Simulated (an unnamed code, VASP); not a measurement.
# One calculation of Cu, two programs

Contents of INCAR:

```
PREC = Accurate
ENCUT = 520
EDIFF = 1E-6
ISMEAR = 0
SIGMA = 0.15
LREAL = F
LASPH = T
NELM = 100
ALGO = Fast
ISIF = 2
LWAVE = F
LCHARG = F
GGA = PS
NBANDS = 54
```

Contents of KPOINTS:

```
Automatic mesh
0
Gamma
  17 17 3
```

POSCAR

```
Cu
1.0
   -2.5195435222      0.0000000000      0.0000000000
   -1.2597717611     -2.1819886961      0.0000000000
    0.0000000000      0.0000000000     17.4659939893
Cu
8
Direct
    0.0000000000      0.0000000000      0.8838242687
    0.0000000000      0.0000000000      0.4124513254
    0.3333333333      0.3333333333      0.0589216179
    0.3333333333      0.3333333333      0.5302945612
    1.0000000000      1.0000000000      0.1767648537
    1.0000000000      1.0000000000      0.6481377971
    0.6666666667      0.6666666667      0.2946080896
    0.6666666667      0.6666666667      0.7659810329
```

Input for the unnamed code:

```yaml
crystal:
  lattice:
    - [-2.5195435222, 0.0, 0.0]
    - [-1.2597717611, -2.1819886961, 0.0]
    - [0.0, 0.0, 17.4659939893]
  atoms:
    - { symbol: Cu, position: [0.0, 0.0, 0.8838242687] }
    - { symbol: Cu, position: [0.0, 0.0, 0.4124513254] }
    - { symbol: Cu, position: [0.3333333333, 0.3333333333, 0.0589216179] }
    - { symbol: Cu, position: [0.3333333333, 0.3333333333, 0.5302945612] }
    - { symbol: Cu, position: [1.0, 1.0, 0.1767648537] }
    - { symbol: Cu, position: [1.0, 1.0, 0.6481377971] }
    - { symbol: Cu, position: [0.6666666667, 0.6666666667, 0.2946080896] }
    - { symbol: Cu, position: [0.6666666667, 0.6666666667, 0.7659810329] }
basis:
  ecutwfc: 520.0
kpoints:
  mp_grid: { grid: [17, 17, 3] }
hamiltonian:
  xc: pbesol
  pseudopotentials: { kind: paw, paw: { folder: soft_1 } }
scf:
  occupations: { method: gaussian, width: 0.15 }
output:
  forces: true
  stress: true
  eigenvalues: true
```

Alike in both runs: task single point; functional PBEsol; k mesh 17 × 17 × 3; occupations gaussian, width 0.15 eV; no spin polarisation.

```csv
,VASP,unnamed code
version,VASP 6.6.1,unnamed code
potentials or method,"VASP PAW PBE potentials, release 64 (Cu)","scalar-relativistic, plane waves, PAW"
plane-wave cutoff (eV),520,520
valence electrons in the cell,88,152
```

VASP gave:

```
gap on the k mesh at the Fermi level (eV)                     : none
pressure (GPa)                                                : -2.1
traceless stress, the component that is largest in VASP (GPa) : -0.64
rms of the force components (eV/Å)                            : 0.159
```

Problem. What did the unnamed code give for the same quantities?

Solution. gap on the k mesh at the Fermi level (eV): none; pressure (GPa): -2.7; traceless stress, the component that is largest in VASP (GPa): -0.60; rms of the force components (eV/Å): 0.154.

VASP's potentials were made for PBE, not for PBEsol, and the unnamed code warns of the same on its side. Atom by atom the forces differ by 0.005 eV/Å (rms over components). A gap of «none» marks a metal or a gap that the smearing closes. The functional is the same, so the differences come from potentials, cutoffs and numerics. VASP's potentials hold 88 valence electrons a cell and the unnamed code's 152, so a difference there can come from the potentials and not from the codes.

Cost of the runs:

- unnamed code: 32 s of wall time on 4 threads of an AMD EPYC 7R43 (Zen 3), started by `dft run input.yaml --threads 4 --pin off --max-ram 8192MiB --backend cpu --events-out ev --progress --plain --runs-dir out`.

Each run was timed once on a host shared with other jobs, which can slow it. A run may also have computed things that aren't shown. The unnamed code was a development build. These times show the scale of the cost.
